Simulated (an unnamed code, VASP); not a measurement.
AlAs in VASP and in the unnamed code

Contents of INCAR:

```
SYSTEM = AlAs
ALGO = Normal ; EDIFF = 1E-6
ENCUT = 500 ; GGA = PS
GGA_COMPAT = .FALSE. ; ISIF = 2
ISMEAR = -1 ; LASPH = .TRUE.
LCHARG = .TRUE. ; LELF = .TRUE.
LREAL = .FALSE. ; LVHAR = .TRUE.
LWAVE = .FALSE. ; NBANDS = 11
NELM = 120 ; PREC = Accurate
SIGMA = 0.05
```

The input KPOINTS:

```
k-points
0
G
  11 11 11
  0 0 0
```

POSCAR

```
AlAs
1.0
    0.0000000000      2.8870080000      2.8304000000
    2.8870080000      0.0000000000      2.8304000000
    2.8870080000      2.8870080000      0.0000000000
Al As
1 1
Direct
    0.0000000000      0.0000000000      0.0000000000
    0.7500000000      0.7500000000      0.7500000000
```

Input for the unnamed code:

```yaml
crystal:
  lattice:
    - [0.0, 2.887008, 2.8304]
    - [2.887008, 0.0, 2.8304]
    - [2.887008, 2.887008, 0.0]
  atoms:
    - { symbol: Al, position: [0.0, 0.0, 0.0] }
    - { symbol: As, position: [0.75, 0.75, 0.75] }
kpoints:
  mp_grid: { grid: [11, 11, 11] }
  band_path:
    path:
      - [0.0, 0.0, 0.0]
      - [0.0, 0.5, 0.5]
      - [0.25, 0.75, 0.5]
      - [0.0, 0.5, 0.0]
      - [0.0, 0.0, 0.0]
      - [0.5, 0.5, 0.0]
      - [0.38005, 0.61995, 0.0]
      - [-0.38005, 0.38005, 0.0]
      - [0.0, 0.0, 0.0]
    npoints: 5
scf:
  occupations: { method: fermi_dirac, width: 0.05 }
hamiltonian:
  xc: pbesol
  pseudopotentials: { kind: all_electron, lapw: { basis_error: 0.001 } }
output:
  forces: true
  stress: true
  eigenvalues: true
```

Change from the starting cell: equal xx and yy strain of +2 %.

Alike in both runs: task single point; functional PBEsol; k mesh 11 × 11 × 11; occupations fermi-dirac, width 0.05 eV; no spin polarisation.

|  | VASP | unnamed code |
| --- | --- | --- |
| version | VASP 6.6.1 | unnamed code |
| potentials or method | VASP PAW PBE potentials, release 64 (Al, As), cutoff 500 eV | all-electron LAPW, scalar-relativistic |

VASP gave:

| Item | Value |
| --- | --- |
| pressure (GPa) | -1.9 |
| traceless stress, the component that is largest in VASP (GPa) | 0.68 |

Task: Estimate the unnamed code's values.

Result: Pressure (GPa): -2.2; traceless stress, the component that is largest in VASP (GPa): 0.69.

VASP's potentials were made for PBE, not for PBEsol. The unnamed code ran all-electron here, and VASP with PAW potentials.

How long it took:

|  | VASP | unnamed code |
| --- | --- | --- |
| wall time | not given | 40 s |
| run on | 1 core | 1 thread |
| processor | Intel Xeon 8259CL | Intel Xeon Platinum 8488C (Sapphire Rapids) |
| launch command | `mpirun -np 1 vasp_std > vasp.out` | `dft run input.yaml --threads 1 --pin off --max-ram 3072MiB --backend cpu --events-out ev --progress --plain --runs-dir out` |

Each run was timed once on a host shared with other jobs, which can slow it. A run may also have computed things that aren't shown. The unnamed code was a development build.
